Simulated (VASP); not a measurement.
# BeCd4Te (F-43m) in VASP: a series of runs, part 2 of 2

VASP 6.6.1. The steps go on from the part before.

### Step 4. Single point, PBE

This run uses another cell than the first one, of 23.86 Å³/atom.

INCAR reads:

```
SYSTEM = BeCd4Te
PREC = Accurate
ENCUT = 600
EDIFF = 1E-6
ISMEAR = 0
SIGMA = 0.2
LREAL = .False.
LASPH = .True.
NELM = 120
ALGO = Normal
ISIF = 2
LWAVE = .False.
LCHARG = .False.
GGA = PE
NBANDS = 37
GGA_COMPAT = .False.
```

KPOINTS reads:

```
regular mesh
0
Gamma
  4 4 4
  0 0 0
```

POSCAR reads:

```
BeCd4Te
1.0
    0.0000000000      4.1519641697      4.1519641697
    4.1519641697      0.0000000000      4.1519641697
    4.1519641697      4.1519641697      0.0000000000
Be Cd Te
1 4 1
Direct
    0.2500000000      0.2500000000      0.2500000000
    0.8758607238      0.3724178286      0.8758607238
    0.8758607238      0.8758607238      0.3724178286
    0.8758607238      0.8758607238      0.8758607238
    0.3724178286      0.8758607238      0.8758607238
    0.5000000000      0.5000000000      0.5000000000
```

Potentials or basis: VASP PAW PBE potentials, release 64 (Be, Cd, Te).

On the command line:

```sh
> cat potpaw_PBE.64/Be/POTCAR potpaw_PBE.64/Cd/POTCAR potpaw_PBE.64/Te/POTCAR > POTCAR
> mpirun -np 1 vasp_std > vasp.out
```

OUTCAR:

```text
SYSTEM = BeCd4Te
   PREC = Accurate
   ENCUT = 600
   EDIFF = 1E-6
   ISMEAR = 0
   LREAL = .False.
   LASPH = .True.
   NELM = 120
   ISIF = 2
   GGA = PE

 ion  position               nearest neighbor table
   1  0.250  0.250  0.250-
   2  0.876  0.372  0.876-   3 2.92   4 2.92   5 2.92   3 2.96   4 2.96   5 2.96   6 3.44   6 3.44
                             6 3.44
   3  0.876  0.876  0.372-   2 2.92   4 2.92   5 2.92   4 2.96   2 2.96   5 2.96   6 3.44   6 3.44
                             6 3.44
   4  0.876  0.876  0.876-   2 2.92   3 2.92   5 2.92   3 2.96   2 2.96   5 2.96   6 3.44   6 3.44
                             6 3.44
   5  0.372  0.876  0.876-   2 2.92   3 2.92   4 2.92   4 2.96   3 2.96   2 2.96   6 3.44   6 3.44
                             6 3.44
   6  0.500  0.500  0.500-   2 3.44   5 3.44   3 3.44   5 3.44   2 3.44   3 3.44   4 3.44   4 3.44
                             4 3.44   2 3.44   3 3.44   5 3.44

  LATTYP: Found a face centered cubic cell.
 ALAT       =     8.3039283394

  Lattice vectors:

 A1 = (   0.0000000000,   4.1519641697,   4.1519641697)
 A2 = (   4.1519641697,   0.0000000000,   4.1519641697)
 A3 = (   4.1519641697,   4.1519641697,   0.0000000000)

Analysis of symmetry for initial positions (statically):
=====================================================================
 Subroutine PRICEL returns:
 Original cell was already a primitive cell.

 Routine SETGRP: Setting up the symmetry group for a
 face centered cubic supercell.

 Subroutine GETGRP returns: Found 24 space group operations
 (whereof 24 operations were pure point group operations)
 out of a pool of 48 trial point group operations.

The static configuration has the point symmetry T_d .

Analysis of symmetry for dynamics (positions and initial velocities):
=====================================================================
 Subroutine PRICEL returns:
 Original cell was already a primitive cell.

[... 120 lines left out ...]
  Fermi-wavevector in a.u.,A,eV,Ry     =   1.197312  2.262591 19.504706  1.433555
  Thomas-Fermi vector in A             =   2.333230
   LORBIT       =      0    0 simple, 1 ext, 2 COOP (PROOUT), +10 PAW based schemes
   GGA     = PE    functional components
   LHFCALC =     F    Hartree Fock is set to
   AEXX    =    0.0000 exact exchange contribution
   IVDW    =     0    specifies the selected vdW correction
   LEPSILON=     F    determine dielectric tensor
   LRPA    =     F    only Hartree local field effects (RPA)
 non-spin polarized calculation
 Gauss-broadening in eV      SIGMA  =   0.20
  energy-cutoff  :      600.00
  volume of cell :      143.15
 maximum number of plane-waves:      4813
 NGX is ok and might be reduce to    48

 number of electron      56.0000003 magnetization

 Free energy of the ion-electron system (eV)
  ---------------------------------------------------
  ext. energy  EPLUGINS =         0.00000000
  ---------------------------------------------------
  free energy    TOTEN  =        -7.04433664 eV

  energy without entropy =       -6.99612031  energy(sigma->0) =       -7.02022847

 E-fermi :   3.4754     XC(G=0): -10.0678

 val. band max:        3.4359432872   @ k =   0.5000   0.0000   0.0000
 cond. band min:       3.6367502311   @ k =   0.5000   0.5000   0.0000
 fundamental gap:      0.2008069439
 Fermi energy:         3.4754253060

 k-point     1 :       0.0000    0.0000    0.0000
  band No.  band energies     occupation
      1      -8.2001      2.00000
      2      -7.0069      2.00000
      3      -6.4068      2.00000
      4      -6.4068      2.00000
      5      -6.4068      2.00000
      6      -6.2349      2.00000
[... 309 lines left out ...]
     36       7.7799      0.00000
     37       8.8302      0.00000

------------------------ aborting loop because EDIFF is reached ----------------------------------------

  FORCE on cell =-STRESS in cart. coord.  units (eV):
  Direction    XX          YY          ZZ          XY          YZ          ZX
  --------------------------------------------------------------------------------------
  -------------------------------------------------------------------------------------
  Total       -0.0711842     -0.0711842     -0.0711842     -0.0000000      0.0000000      0.0000000
  in kB       -0.7967163     -0.7967163     -0.7967163     -0.0000000      0.0000000      0.0000000
  external PRESSURE =      -0.7967163 kB  Pullay stress =       0.0000000 kB

 VOLUME and BASIS-vectors are now :
 -----------------------------------------------------------------------------
  energy-cutoff  :      600.00
  volume of cell :      143.15
      direct lattice vectors                 reciprocal lattice vectors
     0.000000000  4.151964170  4.151964170    -0.120424931  0.120424931  0.120424931
     4.151964170  0.000000000  4.151964170     0.120424931 -0.120424931  0.120424931
     4.151964170  4.151964170  0.000000000     0.120424931  0.120424931 -0.120424931

 POSITION                                       TOTAL-FORCE (eV/Angst)
 -----------------------------------------------------------------------------------
      2.07598      2.07598      2.07598         0.000000      0.000000      0.000000
      5.18281      7.27308      5.18281        -0.010047      0.010047     -0.010047
      5.18281      5.18281      7.27308        -0.010047     -0.010047      0.010047
      7.27308      7.27308      7.27308         0.010047      0.010047      0.010047
      7.27308      5.18281      5.18281         0.010047     -0.010047     -0.010047
      4.15196      4.15196      4.15196         0.000000      0.000000      0.000000
 -----------------------------------------------------------------------------------
    total drift:                               -0.000000     -0.000000     -0.000000

  FREE ENERGIE OF THE ION-ELECTRON SYSTEM (eV)
  ---------------------------------------------------
  free  energy   TOTEN  =        -7.0443366358 eV

  energy  without entropy=       -6.9961203133  energy(sigma->0) =       -7.02022847
```

stdout:

```text
POSCAR found type information on POSCAR BeCdTe
 POSCAR found :  3 types and       6 ions
 scaLAPACK will be used
 LDA part: xc-table for (Slater+PW92), standard interpolation
 POSCAR, INCAR and KPOINTS ok, starting setup
 FFT: planning ... GRIDC
 FFT: planning ... GRID_SOFT
 FFT: planning ... GRID
 WAVECAR not read
 entering main loop
```

It took 59 s on 1 thread of Intel Xeon 8481C, shared host; peak memory 0.34 GiB.

Results:

- Free energy: -7.0443 eV
- Pressure: -0.1 GPa
- Largest force: 0.017 eV/Å
- Band gap on the k mesh: zero (bands 28 and 29 overlap by 1.62 eV)

Forces in eV/Å, atoms in the order of the input:
```
Be   0.000  0.000  0.000
Cd  -0.010  0.010 -0.010
Cd  -0.010 -0.010  0.010
Cd   0.010  0.010  0.010
Cd   0.010 -0.010 -0.010
Te   0.000  0.000  0.000
```

Caveat: spin-orbit coupling is left out, which moves the levels of the heavy elements.

### Step 5. Summary

```tsv
cell	gap on the mesh (eV)	pressure (GPa)	largest force (eV/Å)
a = 5.876 Å, angles 60.0°, 6 atoms, atomic positions A	none	-0.2	0.07
a = 5.893 Å, angles 60.0°, 6 atoms, atomic positions A	none	-0.5	0.07
a = 5.872 Å, angles 60.0°, 6 atoms, atomic positions B	none	-0.1	0.02
```

Alike in all rows: task single point; level PBE; potentials or basis VASP PAW PBE potentials, release 64 (Be, Cd, Te); no spin polarisation; k mesh 4 × 4 × 4; cutoff (eV) 600; smearing gaussian 0.2 eV.

Caveats: spin-orbit coupling is left out, which moves the levels of the heavy elements.

Total energies depend on the potentials used, so only differences within one code and one set of settings carry meaning.

The gap in the log of VASP goes by the Fermi energy; the results here count the filled bands.